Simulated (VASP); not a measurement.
Runs of VASP 6.6.1 on Sn. The structure is that of space group P6_3/mmc (No. 194), or close to it. The cells are those of the table. This isn't the form of Sn at room conditions, which is tetragonal (white tin).

| cell | gap on the mesh (eV) | pressure (GPa) |
| --- | --- | --- |
| a = 3.281, b = 3.281, c = 10.831 Å, angles 90.0, 90.0, 120.0°, 4 atoms | none | 7.5 |
| a = 3.378, b = 3.378, c = 11.150 Å, angles 90.0, 90.0, 120.0°, 4 atoms | none | 2.1 |
| a = 3.330, b = 3.330, c = 10.993 Å, angles 90.0, 90.0, 120.0°, 4 atoms | none | 4.5 |
| a = 3.424, b = 3.424, c = 11.303 Å, angles 90.0, 90.0, 120.0°, 4 atoms | none | (a) |

Alike in all rows: task single point; level RPBE; potentials or basis VASP PAW PBE potentials, release 64 (Sn_d); no spin polarisation; k mesh 12 × 12 × 4; cutoff (eV) 520; smearing fermi-dirac 0.1 eV.

Problem. Estimate the missing entries.

Solution. (a) 0.2.

Caveats: the PAW data sets were made with another functional, which shifts forces and pressure a little; spin-orbit coupling is left out, which moves the levels of the heavy elements; the cell stands under pressure (at least some runs).

A k mesh can miss the band edges, and the runs leave out spin-orbit coupling on Sn.

A gap of «none» marks levels without a gap at the run's occupations.

Cost: 4 timed runs behind this (RPBE single point; inputs of 4 atoms) took 1.7 to 2.6 min of wall time each, on one MPI rank of AMD EPYC 9R45 (Zen 5). Launch command: `mpirun -np 1 vasp_std > vasp.out`. The hosts were shared, so the times are rough.
